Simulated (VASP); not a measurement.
# La (P6_3/mmc) in VASP: single point with PBE

Aim: the single point of La with PBE.

Everything below comes from runs of VASP 6.6.1. Logs are shortened: lines on timing, memory, paths and dates and some standing lists are left out, and cuts for length are marked.

## 1. The cell of the first run

It takes space group P6_3/mmc (No. 194, hexagonal). Conventional cell: a = 3.761 Å, b = 3.761 Å, c = 6.093 Å, α = 90.00°, β = 90.00°, γ = 120.00°. Within 4.9 Å of La (site symmetry -6m2) lie 12 La at 3.74 to 3.76 Å.

## 2. Single point, PBE

INCAR

```
PREC = Accurate
ENCUT = 500
EDIFF = 1E-6
ISMEAR = -1
SIGMA = 0.0816
LREAL = F
LASPH = T
NELM = 200
ALGO = Normal
ISIF = 2
LWAVE = F
LCHARG = T
GGA = PE
LELF = T
LVHAR = T
NBANDS = 18
GGA_COMPAT = F
LMAXMIX = 6
```

KPOINTS

```
regular mesh
0
Gamma
  8 8 4
```

POSCAR

```
La
1.0
    3.7612476874      0.0000000000      0.0000000000
   -1.8806238437      3.2573360472      0.0000000000
    0.0000000000      0.0000000000      6.0932212535
La
2
Direct
    0.3333333330      0.6666666670      0.2500000000
    0.6666666670      0.3333333330      0.7500000000
```

Potentials or basis: VASP PAW PBE potentials, release 64 (La).

Launch:

```console
cat potpaw_PBE.64/La/POTCAR > POTCAR
mpirun -np 1 vasp_std > vasp.out
```

OUTCAR:

```text
PREC = Accurate
   ENCUT = 500
   EDIFF = 1E-6
   ISMEAR = -1
   LREAL = F
   LASPH = T
   NELM = 200
   ISIF = 2
   GGA = PE

 ion  position               nearest neighbor table
   1  0.333  0.667  0.250-
   2  0.667  0.333  0.750-

  LATTYP: Found a hexagonal cell.
 ALAT       =     3.7612476874
 C/A-ratio  =     1.6200000000

  Lattice vectors:

 A1 = (   3.7612476874,   0.0000000000,   0.0000000000)
 A2 = (  -1.8806238437,   3.2573360472,   0.0000000000)
 A3 = (   0.0000000000,   0.0000000000,   6.0932212535)

Analysis of symmetry for initial positions (statically):
=====================================================================
 Subroutine PRICEL returns:
 Original cell was already a primitive cell.

 Routine SETGRP: Setting up the symmetry group for a
 hexagonal supercell.

 Subroutine GETGRP returns: Found 24 space group operations
 (whereof 12 operations were pure point group operations)
 out of a pool of 24 trial point group operations.

The static configuration has the point symmetry D_3d.
 The point group associated with its full space group is D_6h.

Analysis of symmetry for dynamics (positions and initial velocities):
=====================================================================
 Subroutine PRICEL returns:
 Original cell was already a primitive cell.

 Routine SETGRP: Setting up the symmetry group for a
 hexagonal supercell.

 Subroutine GETGRP returns: Found 24 space group operations
 (whereof 12 operations were pure point group operations)
 out of a pool of 24 trial point group operations.

The dynamic configuration has the point symmetry D_3d.
 The point group associated with its full space group is D_6h.

 Subroutine INISYM returns: Found 24 space group operations
 (whereof 12 operations are pure point group operations),
 and found     1 'primitive' translations

----------------------------------------------------------------------------------------

                                     Primitive cell

  volume of cell :      74.6520

  direct lattice vectors                    reciprocal lattice vectors
     3.761247687  0.000000000  0.000000000     0.265869223  0.153499667  0.000000000
    -1.880623844  3.257336047  0.000000000     0.000000000  0.306999335  0.000000000
[... 78 lines left out ...]
   ICHARG =      2    charge: 1-file 2-atom 10-const
   ISPIN  =      1    spin polarized calculation?
   LNONCOLLINEAR =      F non collinear calculations
   LSORBIT =      F    spin-orbit coupling
   LASPH  =      T    aspherical Exc in radial PAW
   ENCUT  =  500.0 eV  36.75 Ry    6.06 a.u.   6.86  6.86 11.11*2*pi/ulx,y,z
   NELM   =    200;   NELMIN=  2; NELMDL= -5     # of ELM steps
   EDIFF  = 0.1E-05   stopping-criterion for ELM
   LREAL  =      F    real-space projection
   EDIFFG = 0.1E-04   stopping-criterion for IOM
   NSW    =      0    number of steps for IOM
   IBRION =     -1    ionic relax: 0-MD 1-quasi-New 2-CG
   NFREE  =      0    steps in history (QN), initial steepest desc. (CG)
   ISIF   =      2    stress and relaxation
   ISYM   =      2    0-nonsym 1-usesym 2-fastsym
   POTIM  = 0.5000    time-step for ionic-motion
   TEBEG  =    0.0;   TEEND  =   0.0 temperature during run
   PSTRESS=    0.0 pullay stress
   NELECT =      22.0000    total number of electrons
   NUPDOWN=      -1.0000    fix difference up-down
   EMIN   =  10.00;   EMAX   =-10.00  energy-range for DOS
   EFERMI =   0.00;   METHOD = LEGACY
   ISMEAR =    -1;   SIGMA  =   0.08  broadening in eV -4-tet -1-fermi 0-gaus
   EFERMI_NEDOS =   21; number of points for ismear=-14 and -15
   IALGO  =     38    algorithm
   IMIX   =      4    mixing-type and parameters
     AMIX     =   0.40;   BMIX     =  1.00
     AMIX_MAG =   1.60;   BMIX_MAG =  1.00
  volume/ion in A,a.u.               =      37.33       251.89
  Fermi-wavevector in a.u.,A,eV,Ry     =   1.089436  2.058736 16.148371  1.186872
  Thomas-Fermi vector in A             =   2.225640
   LORBIT       =      0    0 simple, 1 ext, 2 COOP (PROOUT), +10 PAW based schemes
   GGA     = PE    functional components
   LHFCALC =     F    Hartree Fock is set to
   AEXX    =    0.0000 exact exchange contribution
   IVDW    =     0    specifies the selected vdW correction
   LEPSILON=     F    determine dielectric tensor
   LRPA    =     F    only Hartree local field effects (RPA)
 non-spin polarized calculation
  energy-cutoff  :      500.00
  volume of cell :       74.65
 maximum number of plane-waves:      1910
 NGX is ok and might be reduce to    28

 number of electron      21.9999997 magnetization

 Free energy of the ion-electron system (eV)
  ---------------------------------------------------
  ext. energy  EPLUGINS =         0.00000000
  ---------------------------------------------------
  free energy    TOTEN  =        -9.73239640 eV

  energy without entropy =       -9.62922458  energy(sigma->0) =       -9.68081049

 E-fermi :   7.7752     XC(G=0):  -9.5409

 val. band max:        7.7479475588   @ k =   0.2500   0.0000   0.5000
 cond. band min:       7.7904919456   @ k =   0.1250   0.1250   0.0000
 fundamental gap:      0.0425443868
 Fermi energy:         7.7752235056

 k-point     1 :       0.0000    0.0000    0.0000
  band No.  band energies     occupation
      1     -25.0548      2.00000
      2     -24.8572      2.00000
      3      -9.4219      2.00000
      4      -8.2539      2.00000
      5      -8.2539      2.00000
      6      -8.0730      2.00000
[... 481 lines left out ...]
      5      -8.4121      2.00000
      6      -8.4121      2.00000
[... 10 lines left out ...]
     17       9.5688      0.00000
     18       9.6071      0.00000

 [... further k-points ...]

------------------------ aborting loop because EDIFF is reached ----------------------------------------

  FORCE on cell =-STRESS in cart. coord.  units (eV):
  Direction    XX          YY          ZZ          XY          YZ          ZX
  --------------------------------------------------------------------------------------
  -------------------------------------------------------------------------------------
  Total        0.2096526      0.2096526      0.3720393      0.0000000      0.0000000      0.0000000
  in kB        4.4995527      4.4995527      7.9846870      0.0000000      0.0000000      0.0000000
  external PRESSURE =       5.6612641 kB  Pullay stress =       0.0000000 kB

 VOLUME and BASIS-vectors are now :
 -----------------------------------------------------------------------------
  energy-cutoff  :      500.00
  volume of cell :       74.65
      direct lattice vectors                 reciprocal lattice vectors
     3.761247687  0.000000000  0.000000000     0.265869223  0.153499667  0.000000000
    -1.880623844  3.257336047  0.000000000     0.000000000  0.306999335  0.000000000
     0.000000000  0.000000000  6.093221254     0.000000000  0.000000000  0.164116804

 POSITION                                       TOTAL-FORCE (eV/Angst)
 -----------------------------------------------------------------------------------
     -0.00000      2.17156      1.52331         0.000000     -0.000000      0.000000
      1.88062      1.08578      4.56992        -0.000000      0.000000      0.000000
 -----------------------------------------------------------------------------------
    total drift:                               -0.000001      0.000000     -0.000000

  FREE ENERGIE OF THE ION-ELECTRON SYSTEM (eV)
  ---------------------------------------------------
  free  energy   TOTEN  =        -9.7323963989 eV

  energy  without entropy=       -9.6292245837  energy(sigma->0) =       -9.68081049
```

stdout:

```text
POSCAR found type information on POSCAR La
 POSCAR found :  1 types and       2 ions
 scaLAPACK will be used
 LDA part: xc-table for (Slater+PW92), standard interpolation
 POSCAR, INCAR and KPOINTS ok, starting setup
 FFT: planning ... GRIDC
 FFT: planning ... GRID_SOFT
 FFT: planning ... GRID
 WAVECAR not read
 entering main loop
```

Wall time 57 s (1 thread of Intel Xeon 8481C, shared host); peak memory 0.21 GiB.

Results:

| Quantity | Value |
| --- | --- |
| Free energy | -9.7324 eV |
| Pressure | 0.6 GPa |
| Band gap on the k mesh | zero (bands 11 and 12 overlap by 1.48 eV) |

Stress tensor (GPa, compression positive):
```
0.45 0.00 0.00
0.00 0.45 0.00
0.00 0.00 0.80
```

Levels at points of the mesh, in eV from the Fermi level:
```csv
k point,band 7,band 8,band 9,band 10,band 11,band 12,band 13,band 14,band 15,band 16
"(0.00, 0.00, 0.00)",-15.85,-15.82,-3.14,-1.71,1.13,1.36,1.36,1.58,1.66,1.70
"(0.50, 0.00, 0.00)",-16.15,-16.02,-1.55,-1.12,-1.10,1.21,1.28,1.33,1.53,1.88
"(0.00, 0.00, 0.50)",-15.94,-15.94,-1.83,-1.83,0.63,0.63,1.41,1.41,1.41,1.41
"(0.50, 0.00, 0.50)",-16.18,-16.18,-1.61,-1.61,-0.35,-0.35,1.60,1.60,1.80,1.80
```

Caveat: spin-orbit coupling is left out, which moves the levels of the heavy elements.

The gap in the log of VASP goes by the Fermi energy; the results here count the filled bands.